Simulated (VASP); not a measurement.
# Bi (Fm-3m) in VASP: notebook, part 2 of 2

VASP 6.6.1. The steps go on from the part before.

## Step 3: Relaxation of cell and atoms, PBEsol

This run uses another cell than the first one, of 30.06 Å³/atom.

Contents of INCAR:

```
PREC = Accurate
ENCUT = 600
EDIFF = 1E-6
ISMEAR = 0
SIGMA = 0.1
LREAL = False
LASPH = True
NELM = 60
ALGO = Fast
ISIF = 3
LWAVE = False
LCHARG = False
GGA = PS
IBRION = 2
NSW = 80
EDIFFG = -0.01
```

Contents of KPOINTS:

```
regular mesh
0
Gamma
  14 14 14
```

Contents of POSCAR:

```
Bi
1.0
    0.0000000000      2.4678283173      2.4678283173
    2.4678283173      0.0000000000      2.4678283173
    2.4678283173      2.4678283173      0.0000000000
Bi
1
Direct
    0.0000000000      0.0000000000      0.0000000000
```

Potentials or basis: VASP PAW PBE potentials, release 64 (Bi_d).

On the command line:

```console
$ cat potpaw_PBE.64/Bi_d/POTCAR > POTCAR
$ mpirun -np 1 vasp_std > vasp.out
```

OUTCAR:

```text
PREC = Accurate
   ENCUT = 600
   EDIFF = 1E-6
   ISMEAR = 0
   LREAL = False
   LASPH = True
   NELM = 60
   ISIF = 3
   GGA = PS
   IBRION = 2
   NSW = 80
   EDIFFG = -0.01

 ion  position               nearest neighbor table
   1  0.000  0.000  0.000-

  LATTYP: Found a face centered cubic cell.
 ALAT       =     4.9356566346

  Lattice vectors:

 A1 = (   0.0000000000,   2.4678283173,   2.4678283173)
 A2 = (   2.4678283173,   0.0000000000,   2.4678283173)
 A3 = (   2.4678283173,   2.4678283173,   0.0000000000)

Analysis of symmetry for initial positions (statically):
=====================================================================
 Subroutine PRICEL returns:
 Original cell was already a primitive cell.

 Routine SETGRP: Setting up the symmetry group for a
 face centered cubic supercell.

 Subroutine GETGRP returns: Found 48 space group operations
 (whereof 48 operations were pure point group operations)
 out of a pool of 48 trial point group operations.

The static configuration has the point symmetry O_h .

Analysis of symmetry for dynamics (positions and initial velocities):
=====================================================================
 Subroutine PRICEL returns:
 Original cell was already a primitive cell.

 Routine SETGRP: Setting up the symmetry group for a
 face centered cubic supercell.

 Subroutine GETGRP returns: Found 48 space group operations
 (whereof 48 operations were pure point group operations)
 out of a pool of 48 trial point group operations.

The dynamic configuration has the point symmetry O_h .

 Subroutine INISYM returns: Found 48 space group operations
 (whereof 48 operations are pure point group operations),
 and found     1 'primitive' translations

----------------------------------------------------------------------------------------

[... 131 lines left out ...]

 number of electron      15.0000002 magnetization

 Free energy of the ion-electron system (eV)
  ---------------------------------------------------
  ext. energy  EPLUGINS =         0.00000000
  ---------------------------------------------------
  free energy    TOTEN  =        -4.15822695 eV

  energy without entropy =       -4.15466208  energy(sigma->0) =       -4.15644452

------------------------ aborting loop because EDIFF is reached ----------------------------------------

  FORCE on cell =-STRESS in cart. coord.  units (eV):
  Direction    XX          YY          ZZ          XY          YZ          ZX
  --------------------------------------------------------------------------------------
  -------------------------------------------------------------------------------------
  Total        0.0731872      0.0731872      0.0731872     -0.0000000      0.0000000     -0.0000000
  in kB        3.9009547      3.9009547      3.9009547     -0.0000000      0.0000000     -0.0000000
  external PRESSURE =       3.9009547 kB  Pullay stress =       0.0000000 kB
[... 92 lines left out ...]
--------------------------------------- Ionic step        4  -------------------------------------------

 number of electron      15.0000002 magnetization

 Free energy of the ion-electron system (eV)
  ---------------------------------------------------
  ext. energy  EPLUGINS =         0.00000000
  ---------------------------------------------------
  free energy    TOTEN  =        -4.15843938 eV

  energy without entropy =       -4.15486005  energy(sigma->0) =       -4.15664971

 E-fermi :   8.2263     XC(G=0): -10.5744

 val. band max:        8.1737640199   @ k =   0.4286   0.2857   0.1429
 cond. band min:       8.3118692367   @ k =   0.2857   0.2143   0.0714
 fundamental gap:      0.1381052169
 Fermi energy:         8.2262925473

 k-point     1 :       0.0000    0.0000    0.0000
  band No.  band energies     occupation
      1     -14.8482      2.00000
      2     -14.8482      2.00000
      3     -14.8482      2.00000
      4     -14.7697      2.00000
      5     -14.7697      2.00000
      6      -5.6337      2.00000
      7      13.3102      0.00000
      8      13.3102      0.00000
      9      13.3102      0.00000
     10      17.2334      0.00000
     11      17.3252      0.00000
[... 309 lines left out ...]
 k-point    24 :       0.2857    0.1429    0.0000
  band No.  band energies     occupation
      1     -14.8663      2.00000
      2     -14.8118      2.00000
      3     -14.7973      2.00000
      4     -14.7702      2.00000
      5     -14.7274      2.00000
      6      -4.3329      2.00000
      7       7.4785      2.00000
      8      10.9566      0.00000
      9      11.0743      0.00000
     10      15.4917      0.00000
     11      16.9373      0.00000

 [... further k-points ...]

------------------------ aborting loop because EDIFF is reached ----------------------------------------

  FORCE on cell =-STRESS in cart. coord.  units (eV):
  Direction    XX          YY          ZZ          XY          YZ          ZX
  --------------------------------------------------------------------------------------
  -------------------------------------------------------------------------------------
  Total        0.0053926      0.0053926      0.0053926      0.0000000     -0.0000000      0.0000000
  in kB        0.2854546      0.2854546      0.2854546      0.0000000     -0.0000000      0.0000000
  external PRESSURE =       0.2854546 kB  Pullay stress =       0.0000000 kB
[... 16 lines left out ...]
  FREE ENERGIE OF THE ION-ELECTRON SYSTEM (eV)
  ---------------------------------------------------
  free  energy   TOTEN  =        -4.1584393761 eV

  energy  without entropy=       -4.1548600532  energy(sigma->0) =       -4.15664971

 reached required accuracy - stopping structural energy minimisation
```

CONTCAR:

```text
Bi
   1.00000000000000
    -0.0000000000000000    2.4735081648881296    2.4735081648881296
     2.4735081648881296   -0.0000000000000000    2.4735081648881296
     2.4735081648881296    2.4735081648881296    0.0000000000000000
  Bi
     1
Direct
     1.0000000000000000    1.0000000000000000    0.0000000000000000

  0.00000000E+00  0.00000000E+00  0.00000000E+00
```

Wall time 2.5 min (1 thread of Intel Xeon 8259CL, shared host); peak memory 0.19 GiB.

What came out:

```yaml
Free_energy: -4.1584 eV
Relaxed_volume: 30.27 Å³/atom
Relaxed_cell: a = 3.498 Å, b = 3.498 Å, c = 3.498 Å, α = 60.00°, β = 60.00°, γ = 60.00°
Space_group_after_relaxing_to_0.1_Å: Fm-3m (No. 225)
Energy_gained_by_relaxing: 0.2 meV/atom
Ionic_steps: 4
Pressure_after_relaxing: 0.0 GPa
Band_gap_on_the_k_mesh: zero (an odd number of electrons rules out a gap without spin polarisation)
```

Step by step:
```csv
step,energy change (eV),largest force (eV/Å),pressure (GPa),volume (Å³)
1,0.0000,0.0000,0.39,30.06
2,-0.0001,0.0000,-0.31,30.38
3,-0.0002,0.0000,0.06,30.25
4,-0.0002,0.0000,0.03,30.27
```

Final structure:
```yaml
crystal:
  lattice:
    - [0.00000, 2.47351, 2.47351]
    - [2.47351, 0.00000, 2.47351]
    - [2.47351, 2.47351, 0.00000]
  atoms:
    - { symbol: Bi, position: [0.00000, 0.00000, 0.00000] }
```

Levels at points of the mesh, in eV from the Fermi level:
```
           k point  band 4  band 5  band 6  band 7  band 8  band 9  band 10  band 11
(0.00, 0.00, 0.00)  -23.00  -23.00  -13.86    5.08    5.08    5.08     9.01     9.10
(0.50, 0.00, 0.00)  -22.91  -22.91  -10.85   -5.52    3.43    3.43     7.49     8.53
(0.50, 0.50, 0.00)  -22.89  -22.89   -9.69   -4.68    0.31    0.31     4.00     5.22
```

Caveat: the PAW data sets were made with another functional, which shifts forces and pressure a little; spin-orbit coupling is left out, which moves the levels of the heavy elements.
